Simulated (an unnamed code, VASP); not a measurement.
# SiMo3 in VASP and in the unnamed code

```
Si Mo
1.0
     4.47266    0.00000    0.00000
     0.00000    4.47266    0.00000
     0.00000    0.00000    4.86159
Si Mo
2 6
Direct
  0.00000 0.00000 0.00000
  0.50000 0.50000 0.50000
  0.25000 0.00000 0.50000
  0.50000 0.75000 0.00000
  0.75000 0.00000 0.50000
  0.50000 0.25000 0.00000
  0.00000 0.50000 0.75000
  0.00000 0.50000 0.25000
```

Change from the starting cell: strain -0.080 along x and y, +0.000 along z, atoms carried along.

Alike in both runs: task single point; functional PBEsol; k mesh 8 × 8 × 8; occupations gaussian, width 0.15 eV; no spin polarisation.

```csv
,VASP,unnamed code
version,VASP 6.6.1,unnamed code
potentials or method,"VASP PAW PBE potentials, release 64 (Si, Mo_sv)","scalar-relativistic, plane waves, PAW"
plane-wave cutoff (eV),520,420
valence electrons in the cell,92,92
```

|  | VASP | unnamed code | unnamed code less VASP |
| --- | --- | --- | --- |
| gap on the k mesh at the Fermi level (eV) | none | none | - |
| pressure (GPa) | 67.5 | 66.0 | -1.52 |
| traceless stress, the component that is largest in VASP (GPa) | -31.88 | -31.38 | +0.493 |
| rms of the force components (eV/Å) | 0.006 | 0.007 | +0.0012 |

VASP's potentials were made for PBE, not for PBEsol. Atom by atom the forces differ by 0.001 eV/Å (rms over components). A gap of «none» marks a metal or a gap that the smearing closes. Both programs put the cell under a high pressure, so it lies far from rest at this level.

Noted on VASP's run: the cell as given lies far from equilibrium.

Run times:

- unnamed code: 32 s of wall time on 2 threads of an AMD EPYC (Zen 3), started by `dft run input.yaml --threads 2 --pin off --max-ram 5120MiB --backend cpu --events-out ev --progress --plain --runs-dir out`.

Each time is that of a single run on a shared host, so it is rough. A run may also have computed things that aren't shown. The unnamed code was a development build. These times show the scale of the cost.
